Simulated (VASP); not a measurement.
A run of VASP 6.6.1 is set up as follows.

File INCAR:

```
SYSTEM = Zn2CdS3
ALGO     = Normal         ! electronic algorithm
EDIFF    = 1E-6           ! SCF threshold, eV
ENCUT    = 500            ! plane-wave cutoff, eV
GGA      = RE             ! functional
GGA_COMPAT= .False.      
ISIF     = 2              ! what is computed and relaxed
ISMEAR   = 0              ! smearing method
LASPH    = .True.         ! aspherical terms in the spheres
LCHARG   = .False.        ! write CHGCAR
LREAL    = .False.        ! projectors in reciprocal space
LWAVE    = .False.        ! write WAVECAR
NBANDS   = 36             ! bands
NELM     = 120            ! most SCF steps
PREC     = Accurate       ! precision mode
SIGMA    = 0.01           ! smearing width, eV
```

File KPOINTS:

```
k-points
0
Gamma
  12 12 4
  0 0 0
```

Contents of POSCAR:

```
Zn2CdS3
1.0
    3.9501108773     -0.0000000289      0.0000000000
   -1.9750554137      3.4208963820      0.0000000000
    0.0000000000      0.0000000000      9.7777359585
Zn Cd S
2 1 3
Direct
    0.3333333333      0.6666666667      0.9915665364
    0.6666666667      0.3333333333      0.6753646902
    0.0000000000      0.0000000000      0.3287622341
    0.3333333333      0.6666666667      0.7507786574
    0.6666666667      0.3333333333      0.4355426471
    0.0000000000      0.0000000000      0.0679842349
```

Potentials or basis: VASP PAW PBE potentials, release 64 (Zn, Cd, S).

Launch:

```sh
$ cat potpaw_PBE.64/Zn/POTCAR potpaw_PBE.64/Cd/POTCAR potpaw_PBE.64/S/POTCAR > POTCAR
$ mpirun -np 1 vasp_std > vasp.out
```

**Question.** Predict the pressure.

**Answer.** 1.9 GPa.

**Question.** Predict the band gap on the k mesh.

**Answer.** 1.54 eV.

**Question.** Estimate the largest force.

**Answer.** 0.035 eV/Å.

Forces on the atoms (eV/Å):
```
Zn   0.000  0.000  0.007
Zn   0.000  0.000  0.012
Cd   0.000  0.000 -0.029
S    0.000  0.000 -0.009
S    0.000  0.000  0.035
S    0.000  0.000 -0.016
```

Caveat: the PAW data sets were made with another functional, which shifts forces and pressure a little. A k mesh can miss the band edges.

Timing: a run of the revPBE single point behind this (6 atoms in its input) took 4.3 min on one MPI rank of Intel Xeon. The host was shared, so the time is rough.
